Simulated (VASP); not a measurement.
# AcC (P-6m2) in VASP: a series of runs

Runs on AcC. Level: r2SCAN. Tasks: relaxation of shape and atoms at fixed volume, single point.

All numbers are computed with VASP 6.6.1; they aren't measurements. Logs are shortened: lines on timing, memory, paths and dates and some standing lists are left out, and cuts for length are marked.

## Step 1: The cell of the first run

It takes space group P-6m2 (No. 187, hexagonal). The conventional cell has a = 3.937 Å, b = 3.937 Å, c = 3.483 Å, α = 90.00°, β = 90.00°, γ = 120.00°. Ac (site symmetry -6m2) has 6 C at 2.86 Å and 8 Ac at 3.48 to 3.94 Å within 4.0 Å. Within 4.0 Å of C (site symmetry -6m2) lie 6 Ac at 2.86 Å and 8 C at 3.48 to 3.94 Å.

## Step 2: Relaxation of shape and atoms at fixed volume, r2SCAN (23.37 Å³/atom)

Contents of POSCAR:

```
AcC
1.0
    3.9366333441     -0.0000000001      0.0000000000
   -1.9683166720      3.4092244814      0.0000000000
    0.0000000000      0.0000000000      3.4827460886
Ac C
1 1
Direct
    0.0000000000      0.0000000000      0.0000000000
    0.6666666667      0.3333333333      0.5000000000
```

Contents of INCAR.step1:

```
SYSTEM = AcC
ALGO     = Normal         ! electronic algorithm
EDIFF    = 1E-4           ! SCF threshold, eV
ENCUT    = 600            ! plane-wave cutoff, eV
GGA      = PE             ! functional
ISMEAR   = 0              ! smearing method
LASPH    = .True.         ! aspherical terms in the spheres
LCHARG   = .False.        ! write CHGCAR
LREAL    = .False.        ! projectors in reciprocal space
LWAVE    = .True.         ! write WAVECAR
NELM     = 100            ! most SCF steps
PREC     = Accurate       ! precision mode
SIGMA    = 0.05           ! smearing width, eV
```

Contents of INCAR.step2:

```
SYSTEM = AcC
ALGO     = Normal         ! electronic algorithm
EDIFF    = 1E-7           ! SCF threshold, eV
EDIFFG   = -0.01          ! ionic threshold
ENCUT    = 600            ! plane-wave cutoff, eV
IBRION   = 2              ! ionic algorithm
ISIF     = 4              ! what is computed and relaxed
ISMEAR   = 0              ! smearing method
ISTART   = 1            
LASPH    = .True.         ! aspherical terms in the spheres
LCHARG   = .False.        ! write CHGCAR
LMIXTAU  = .True.       
LREAL    = .False.        ! projectors in reciprocal space
LWAVE    = .False.        ! write WAVECAR
METAGGA  = R2SCAN         ! meta-GGA
NELM     = 100            ! most SCF steps
NSW      = 60             ! ionic steps
PREC     = Accurate       ! precision mode
SIGMA    = 0.05           ! smearing width, eV
```

Contents of KPOINTS:

```
k-points
0
Gamma
  10 10 10
  0 0 0
```

Potentials or basis: VASP PAW PBE potentials, release 64 (Ac, C).

On the command line:

```sh
$ cat potpaw_PBE.64/Ac/POTCAR potpaw_PBE.64/C/POTCAR > POTCAR
$ cp INCAR.step1 INCAR
$ mpirun -np 1 vasp_std > vasp.out
$ cp INCAR.step2 INCAR
$ mpirun -np 1 vasp_std > vasp.out
```

OUTCAR:

```text
SYSTEM = AcC
   EDIFF = 1E-7
   EDIFFG = -0.01
   ENCUT = 600
   IBRION = 2
   ISIF = 4
   ISMEAR = 0
   ISTART = 1
   LASPH = .True.
   LREAL = .False.
   METAGGA = R2SCAN
   NELM = 100
   NSW = 60
   PREC = Accurate

 ion  position               nearest neighbor table
   1  0.000  0.000  0.000-   2 2.86   2 2.86   2 2.86   2 2.86   2 2.86   2 2.86
   2  0.667  0.333  0.500-   1 2.86   1 2.86   1 2.86   1 2.86   1 2.86   1 2.86

  LATTYP: Found a hexagonal cell.
 ALAT       =     3.9366333441
 C/A-ratio  =     0.8847016687

  Lattice vectors:

 A1 = (   3.9366333441,  -0.0000000001,   0.0000000000)
 A2 = (  -1.9683166720,   3.4092244814,   0.0000000000)
 A3 = (   0.0000000000,   0.0000000000,   3.4827460886)

Analysis of symmetry for initial positions (statically):
=====================================================================
 Subroutine PRICEL returns:
 Original cell was already a primitive cell.

 Routine SETGRP: Setting up the symmetry group for a
 hexagonal supercell.

 Subroutine GETGRP returns: Found 12 space group operations
 (whereof 12 operations were pure point group operations)
 out of a pool of 24 trial point group operations.

The static configuration has the point symmetry D_3h.

Analysis of symmetry for dynamics (positions and initial velocities):
=====================================================================
 Subroutine PRICEL returns:
 Original cell was already a primitive cell.

 Routine SETGRP: Setting up the symmetry group for a
 hexagonal supercell.

 Subroutine GETGRP returns: Found 12 space group operations
 (whereof 12 operations were pure point group operations)
 out of a pool of 24 trial point group operations.

The dynamic configuration has the point symmetry D_3h.

 Subroutine INISYM returns: Found 12 space group operations
 (whereof 12 operations are pure point group operations),
 and found     1 'primitive' translations

----------------------------------------------------------------------------------------

                                     Primitive cell

  volume of cell :      46.7415

  direct lattice vectors                    reciprocal lattice vectors
     3.936633344 -0.000000000  0.000000000     0.254024165  0.146660920  0.000000000
    -1.968316672  3.409224481  0.000000000     0.000000000  0.293321841  0.000000000
     0.000000000  0.000000000  3.482746089     0.000000000  0.000000000  0.287129746

  length of vectors
     3.936633344  3.936633344  3.482746089     0.293321841  0.293321841  0.287129746

  position of ions in fractional coordinates (direct lattice)
     0.000000000  0.000000000  0.000000000
     0.666666667  0.333333333  0.500000000

  ion indices of the primitive-cell ions
   primitive index   ion index
                 1           1
                 2           2

----------------------------------------------------------------------------------------

 KPOINTS: k-points

Automatic generation of k-mesh.
 Grid dimensions read from file:
 generate k-points for:   10   10   10

 Generating k-lattice:

  Cartesian coordinates                     Fractional coordinates (reciprocal lattice)
     0.025402417  0.014666092  0.000000000     0.100000000 -0.000000000  0.000000000
     0.000000000  0.029332184  0.000000000     0.000000000  0.100000000  0.000000000
     0.000000000  0.000000000  0.028712975     0.000000000  0.000000000  0.100000000

  Length of vectors
     0.029332184  0.029332184  0.028712975

  Shift w.r.t. Gamma in fractional coordinates (k-lattice)
     0.000000000  0.000000000  0.000000000

 Subroutine IBZKPT returns following result:
 ===========================================

 Found     84 irreducible k-points:

 Following reciprocal coordinates:
            Coordinates               Weight
  0.000000  0.000000  0.000000      1.000000
  0.100000  0.000000  0.000000      6.000000
  0.200000  0.000000  0.000000      6.000000
  0.300000  0.000000  0.000000      6.000000
  0.400000  0.000000  0.000000      6.000000
  0.500000  0.000000  0.000000      3.000000
[... 16 lines left out ...]
  0.300000  0.100000  0.100000     24.000000
  0.400000  0.100000  0.100000     24.000000
 [... further k-points ...]
   k-points           NKPTS =     84   k-points in BZ     NKDIM =     84   number of bands    NBANDS=     11
   number of dos      NEDOS =    301   number of ions     NIONS =      2
   total plane-waves  NPLWV =  28672
   dimension x,y,z NGX =    32 NGY =   32 NGZ =   28
   dimension x,y,z NGXF=    64 NGYF=   64 NGZF=   56
   ions per type =               1   1
   NGX,Y,Z   is equivalent  to a cutoff of  13.51, 13.51, 13.37 a.u.
   NGXF,Y,Z  is equivalent  to a cutoff of  27.03, 27.03, 26.73 a.u.
 SYSTEM =  AcC
   PREC   = accura    normal or accurate (medium, high low for compatibility)
   ISTART =      1    job   : 0-new  1-cont  2-samecut
   ICHARG =      0    charge: 1-file 2-atom 10-const
   ISPIN  =      1    spin polarized calculation?
   LNONCOLLINEAR =      F non collinear calculations
   LSORBIT =      F    spin-orbit coupling
   LASPH  =      T    aspherical Exc in radial PAW
   ENCUT  =  600.0 eV  44.10 Ry    6.64 a.u.   7.86  7.86  6.96*2*pi/ulx,y,z
   NELM   =    100;   NELMIN=  2; NELMDL=  0     # of ELM steps
   EDIFF  = 0.1E-06   stopping-criterion for ELM
   LREAL  =      F    real-space projection
   EDIFFG = -.1E-01   stopping-criterion for IOM
   NSW    =     60    number of steps for IOM
   IBRION =      2    ionic relax: 0-MD 1-quasi-New 2-CG
   NFREE  =      1    steps in history (QN), initial steepest desc. (CG)
   ISIF   =      4    stress and relaxation
   ISYM   =      2    0-nonsym 1-usesym 2-fastsym
   POTIM  = 0.5000    time-step for ionic-motion
   TEBEG  =    0.0;   TEEND  =   0.0 temperature during run
   PSTRESS=    0.0 pullay stress
   NELECT =      15.0000    total number of electrons
   NUPDOWN=      -1.0000    fix difference up-down
   EMIN   =  10.00;   EMAX   =-10.00  energy-range for DOS
   EFERMI =   0.00;   METHOD = LEGACY
   ISMEAR =     0;   SIGMA  =   0.05  broadening in eV -4-tet -1-fermi 0-gaus
   EFERMI_NEDOS =   21; number of points for ismear=-14 and -15
   IALGO  =     38    algorithm
   IMIX   =      4    mixing-type and parameters
     AMIX     =   0.40;   BMIX     =  1.00
     AMIX_MAG =   1.60;   BMIX_MAG =  1.00
  volume/ion in A,a.u.               =      23.37       157.71
  Fermi-wavevector in a.u.,A,eV,Ry     =   1.120825  2.118052 17.092300  1.256249
  Thomas-Fermi vector in A             =   2.257474
   LORBIT       =      0    0 simple, 1 ext, 2 COOP (PROOUT), +10 PAW based schemes
   METAGGA = R2SCAN    functional components
   LHFCALC =     F    Hartree Fock is set to
   AEXX    =    0.0000 exact exchange contribution
   IVDW    =     0    specifies the selected vdW correction
   LEPSILON=     F    determine dielectric tensor
   LRPA    =     F    only Hartree local field effects (RPA)
 conjugate gradient relaxation of ions
 non-spin polarized calculation
 Gauss-broadening in eV      SIGMA  =   0.05
  energy-cutoff  :      600.00
  volume of cell :       46.74
 maximum number of plane-waves:      1582
 NGX is ok and might be reduce to    32
   NGX = 15   NGY = 15   NGZ = 13

--------------------------------------- Ionic step        1  -------------------------------------------

 number of electron      14.9999999 magnetization

 Free energy of the ion-electron system (eV)
  ---------------------------------------------------
  ext. energy  EPLUGINS =         0.00000000
  ---------------------------------------------------
  free energy    TOTEN  =       -77.28352008 eV

  energy without entropy =      -77.27869726  energy(sigma->0) =      -77.28110867

------------------------ aborting loop because EDIFF is reached ----------------------------------------

  FORCE on cell =-STRESS in cart. coord.  units (eV):
  Direction    XX          YY          ZZ          XY          YZ          ZX
  --------------------------------------------------------------------------------------
  -------------------------------------------------------------------------------------
  Total       -1.1718829     -1.1718829     -1.3831694      0.0000000     -0.0000000      0.0000000
  in kB      -40.1691311    -40.1691311    -47.4114878      0.0000000     -0.0000000      0.0000000
  external PRESSURE =     -42.5832500 kB  Pullay stress =       0.0000000 kB
[... 57 lines left out ...]
  energy  without entropy=      -77.2796238239  energy(sigma->0) =      -77.28189405

--------------------------------------- Ionic step        3  -------------------------------------------

 number of electron      14.9999999 magnetization

 Free energy of the ion-electron system (eV)
  ---------------------------------------------------
  ext. energy  EPLUGINS =         0.00000000
  ---------------------------------------------------
  free energy    TOTEN  =       -77.28529554 eV

  energy without entropy =      -77.28229657  energy(sigma->0) =      -77.28379605

 E-fermi :   6.0378     XC(G=0): -10.7684

 val. band max:        6.0362699427   @ k =   0.3000   0.3000   0.0000
 cond. band min:       6.0385947646   @ k =   0.3000   0.0000   0.0000
 fundamental gap:      0.0023248219
 Fermi energy:         6.0377643504

 k-point     1 :       0.0000    0.0000    0.0000
  band No.  band energies     occupation
      1     -29.3500      2.00000
      2      -8.2863      2.00000
      3      -8.2863      2.00000
      4      -7.7838      2.00000
      5      -3.6774      2.00000
      6       5.1940      2.00000
      7       5.1940      2.00000
      8       6.5075      0.00000
      9       7.2898      0.00000
     10       8.2385      0.00000
     11      11.3347      0.00000
[... 309 lines left out ...]
 k-point    24 :       0.4000    0.1000    0.1000
  band No.  band energies     occupation
      1     -29.2520      2.00000
      2      -9.6727      2.00000
      3      -8.6494      2.00000
      4      -7.8743      2.00000
      5      -2.1180      2.00000
      6       4.0337      2.00000
      7       5.8686      2.00000
      8       6.1682      0.00022
      9       7.6289      0.00000
     10      10.3967      0.00000
     11      11.4458      0.00000

 [... further k-points ...]

------------------------ aborting loop because EDIFF is reached ----------------------------------------

  FORCE on cell =-STRESS in cart. coord.  units (eV):
  Direction    XX          YY          ZZ          XY          YZ          ZX
  --------------------------------------------------------------------------------------
  -------------------------------------------------------------------------------------
  Total       -1.1101432     -1.1101432     -1.1072509      0.0000000     -0.0000000      0.0000000
  in kB      -38.0528510    -38.0528510    -37.9537108      0.0000000     -0.0000000      0.0000000
  external PRESSURE =     -38.0198043 kB  Pullay stress =       0.0000000 kB
[... 17 lines left out ...]
  FREE ENERGIE OF THE ION-ELECTRON SYSTEM (eV)
  ---------------------------------------------------
  free  energy   TOTEN  =       -77.2852955373 eV

  energy  without entropy=      -77.2822965681  energy(sigma->0) =      -77.28379605

 reached required accuracy - stopping structural energy minimisation
```

Run time: 5.3 min. Hardware: 1 thread of Intel Xeon Platinum 8559C (Emerald Rapids), shared host; peak memory 0.25 GiB.

What came out:

| Item | Value |
| --- | --- |
| Free energy | -77.2853 eV |
| Energy gained by relaxing | 0.9 meV/atom |
| Ionic steps | 3 |
| Pressure after relaxing | -3.8 GPa |
| Band gap on the k mesh | zero (an odd number of electrons rules out a gap without spin polarisation) |

Step by step:
| step | energy change (eV) | largest force (eV/Å) | pressure (GPa) | volume (Å³) |
| --- | --- | --- | --- | --- |
| 1 | 0.0000 | 0.0000 | -4.26 | 46.74 |
| 2 | -0.0006 | 0.0000 | -4.16 | 46.74 |
| 3 | -0.0018 | 0.0000 | -3.80 | 46.74 |

Final structure:
```xyz
2
Lattice="3.9636 0.0000 0.0000 -1.9818 3.4326 0.0000 0.0000 0.0000 3.4356" Properties=species:S:1:pos:R:3 pbc="T T T"
Ac    0.0000    0.0000    3.4356
C     1.9818    1.1442    1.7178
```

Caveat: the PAW data sets were made with another functional, which shifts forces and pressure a little; spin-orbit coupling is left out, which moves the levels of the heavy elements; an odd number of electrons without spin polarisation forces a metal; a magnetic or distorted state may lie lower.

## Step 3: Relaxation of shape and atoms at fixed volume, r2SCAN (22.72 Å³/atom)

This run uses another cell than the first one, of 22.72 Å³/atom.

Contents of POSCAR:

```
AcC
1.0
    3.8932117093     -0.0000000001      0.0000000000
   -1.9466058546      3.3716202426      0.0000000000
    0.0000000000      0.0000000000      3.4610292242
Ac C
1 1
Direct
    0.0000000000      0.0000000000      0.0000000000
    0.6666666667      0.3333333333      0.5000000000
```

Contents of INCAR.step1:

```
PREC = Accurate
ENCUT = 600
ISMEAR = 0
SIGMA = 0.05
LREAL = False
LASPH = True
NELM = 100
GGA = PE
ALGO = Normal
EDIFF = 1E-4
LWAVE = True
LCHARG = False
```

Contents of INCAR.step2:

```
PREC = Accurate
ENCUT = 600
EDIFF = 1E-6
ISMEAR = 0
SIGMA = 0.05
LREAL = False
LASPH = True
NELM = 100
ALGO = Normal
ISIF = 4
LWAVE = False
LCHARG = False
METAGGA = R2SCAN
LMIXTAU = True
IBRION = 2
NSW = 60
EDIFFG = -0.01
ISTART = 1
```

Contents of KPOINTS:

```
Automatic mesh
0
Gamma
  10 10 10
```

Potentials or basis: VASP PAW PBE potentials, release 64 (Ac, C).

On the command line:

```sh
$ cat potpaw_PBE.64/Ac/POTCAR potpaw_PBE.64/C/POTCAR > POTCAR
$ cp INCAR.step1 INCAR
$ mpirun -np 1 vasp_std > vasp.out
$ cp INCAR.step2 INCAR
$ mpirun -np 1 vasp_std > vasp.out
```

Wall time 2.9 min (1 thread of Intel Xeon 6975P-C (Granite Rapids), shared host); peak memory 0.24 GiB.

Results (log left out):

```yaml
Free_energy: -77.3111 eV
Energy_gained_by_relaxing: 0.1 meV/atom
Ionic_steps: 3
Pressure_after_relaxing: -2.5 GPa
Band_gap_on_the_k_mesh: zero (an odd number of electrons rules out a gap without spin polarisation)
```

The path:
```tsv
step	energy change (eV)	largest force (eV/Å)	pressure (GPa)	volume (Å³)
1	0.0000	0.0000	-2.62	45.43
2	-0.0002	0.0000	-2.55	45.43
3	-0.0003	0.0000	-2.54	45.43
```

Final structure:
```xyz
2
Lattice="3.9001 0.0000 0.0000 -1.9500 3.3776 0.0000 0.0000 0.0000 3.4489" Properties=species:S:1:pos:R:3 pbc="T T T"
Ac    0.0000    0.0000    3.4489
C     1.9500    1.1259    1.7244
```

Levels at points of the mesh, in eV from the Fermi level:
```csv
k point,band 6,band 7,band 8,band 9,band 10,band 11
"(0.00, 0.00, 0.00)",-0.79,-0.79,0.46,1.23,2.34,5.41
"(0.50, 0.00, 0.00)",-2.10,-0.10,0.49,0.91,4.97,5.91
"(0.00, 0.00, 0.50)",-3.03,-0.53,-0.53,3.58,3.73,3.73
"(0.50, 0.00, 0.50)",-1.74,-1.46,-0.98,3.83,5.43,6.25
```

Caveat: the PAW data sets were made with another functional, which shifts forces and pressure a little; spin-orbit coupling is left out, which moves the levels of the heavy elements; an odd number of electrons without spin polarisation forces a metal; a magnetic or distorted state may lie lower.

## Step 4: Single point, r2SCAN (23.37 Å³/atom)

Contents of POSCAR:

```
AcC
1.0
    3.9600778748     -0.0000000001      0.0000000000
   -1.9800389373      3.4295280406      0.0000000000
    0.0000000000      0.0000000000      3.4416309120
Ac C
1 1
Direct
    0.0000000000      0.0000000000      0.0000000000
    0.6666666667      0.3333333333      0.5000000000
```

INCAR.step1, as its differences from that of step 3:

```diff
@@ -1,3 +1,3 @@
 PREC = Accurate
-ENCUT = 600
+ENCUT = 520
 ISMEAR = 0
@@ -7,2 +7,3 @@
 NELM = 100
+NBANDS = 14
 GGA = PE
```

Contents of INCAR.step2:

```
PREC = Accurate
ENCUT = 520
EDIFF = 1E-7
ISMEAR = 0
SIGMA = 0.05
LREAL = False
LASPH = True
NELM = 100
ALGO = Normal
ISIF = 2
LWAVE = False
LCHARG = False
METAGGA = R2SCAN
LMIXTAU = True
NBANDS = 14
ISTART = 1
```

Contents of KPOINTS:

```
regular mesh
0
Gamma
  10 10 10
```

On the command line:

```sh
$ cat potpaw_PBE.64/Ac/POTCAR potpaw_PBE.64/C/POTCAR > POTCAR
$ cp INCAR.step1 INCAR
$ mpirun -np 1 vasp_std > vasp.out
$ cp INCAR.step2 INCAR
$ mpirun -np 1 vasp_std > vasp.out
```

Wall time 2.5 min (1 thread of Intel Xeon 6975P-C (Granite Rapids), shared host); peak memory 0.22 GiB.

Results (log left out):

```
Free energy            : -77.2846 eV
Pressure               : -3.8 GPa
Band gap on the k mesh : zero (an odd number of electrons rules out a gap without spin polarisation)
```

Stress tensor (GPa, compression positive):
```
-3.77  0.00  0.00
 0.00 -3.77  0.00
 0.00  0.00 -3.94
```

Levels at points of the mesh, in eV from the Fermi level:
```csv
k point,band 5,band 6,band 7,band 8,band 9,band 10,band 11,band 12
"(0.00, 0.00, 0.00)",-9.71,-0.83,-0.83,0.47,1.25,2.21,5.30,5.30
"(0.50, 0.00, 0.00)",-8.18,-2.10,0.05,0.43,0.90,4.82,5.68,5.81
"(0.00, 0.00, 0.50)",-7.46,-3.01,-0.56,-0.56,3.61,3.69,3.69,4.32
"(0.50, 0.00, 0.50)",-8.96,-1.73,-1.46,-0.98,3.69,5.27,6.18,6.28
```

Caveat: the cell stands under tension; the PAW data sets were made with another functional, which shifts forces and pressure a little; spin-orbit coupling is left out, which moves the levels of the heavy elements; an odd number of electrons without spin polarisation forces a metal; a magnetic or distorted state may lie lower.

## Step 5: The runs side by side

```tsv
task	cell	cutoff (eV)	gap on the mesh (eV)	pressure (GPa)
relaxation of shape and atoms at fixed volume	relaxed from a = 3.937, b = 3.937, c = 3.483 Å, angles 90.0, 90.0, 120.0°, 2 atoms	600	none	-3.8
relaxation of shape and atoms at fixed volume	relaxed from a = 3.893, b = 3.893, c = 3.461 Å, angles 90.0, 90.0, 120.0°, 2 atoms	600	none	-2.5
single point	a = 3.960, b = 3.960, c = 3.442 Å, angles 90.0, 90.0, 120.0°, 2 atoms	520	none	-3.8
```

Alike in all rows: level r2SCAN; potentials or basis VASP PAW PBE potentials, release 64 (Ac, C); no spin polarisation; k mesh 10 × 10 × 10; smearing gaussian 0.05 eV.

Caveats: the PAW data sets were made with another functional, which shifts forces and pressure a little; spin-orbit coupling is left out, which moves the levels of the heavy elements; an odd number of electrons without spin polarisation forces a metal; a magnetic or distorted state may lie lower; the cell stands under tension (at least some runs).

Absolute energies hang on the potentials; compare differences alone.

The gap in the log of VASP goes by the Fermi energy; the results here count the filled bands.